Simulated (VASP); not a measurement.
Wanted: the native input for a VASP 6.6.1 run.

```
Task                   : single point
Functional             : PBE
Potentials or basis    : VASP PAW PBE potentials, release 64 (Te, As)
Cutoff                 : 520 eV
k mesh                 : 1 × 1 × 1
Occupations            : gaussian, width 0.1 eV
Spin                   : no spin polarisation
Dipole correction      : no
Further INCAR settings : ALGO = Normal; EDIFF = 1e-07; NBANDS = 25
```

The structure of TeAs2 lies in POSCAR:

```
TeAs2
1.0
   -3.5384250182      3.6113235512      2.9204786852
    3.6029591789     -3.6337322061      3.0256330610
    3.4839869243      3.5792941122     -2.9475811904
Te As
2 4
Direct
    0.7534941941      0.2489875637      0.5005901135
   -0.0037434029      0.0087942455      0.0005062483
    0.3766980008      0.6212238959      0.2529450446
    0.3567793491      0.1190369637      0.7438269195
    0.3730038209      0.6273384098      0.7633821795
    0.8700221555      0.6288698902      0.2490186865
```

The input as run:

INCAR

```
SYSTEM = TeAs2
  PREC = Accurate
  ENCUT = 520
  EDIFF = 1E-7
  ISMEAR = 0
  SIGMA = 0.1
  LREAL = .FALSE.
  LASPH = .TRUE.
  NELM = 100
  ALGO = Normal
  ISIF = 2
  LWAVE = .FALSE.
  LCHARG = .FALSE.
  GGA = PE
  NBANDS = 25
```

KPOINTS

```
regular mesh
0
G
  1 1 1
  0 0 0
```

Potentials or basis: VASP PAW PBE potentials, release 64 (Te, As).

Launch:

```console
$ cat potpaw_PBE.64/Te/POTCAR potpaw_PBE.64/As/POTCAR > POTCAR
$ mpirun -np 1 vasp_gam > vasp.out
```

It gave:

```json
{
 "Pressure": "-15.6 GPa",
 "Largest force": "0.535 eV/Å",
 "Band gap on the k mesh": "1.95 eV"
}
```

Caveat: the k points lie up to 1.38 Å⁻¹ apart; spin-orbit coupling is left out, which moves the levels of the heavy elements.

Run time: 16 s on 1 thread of Intel(R) Xeon(R) Platinum 8559C (Emerald Rapids) (shared host), peak memory 0.28 GiB.
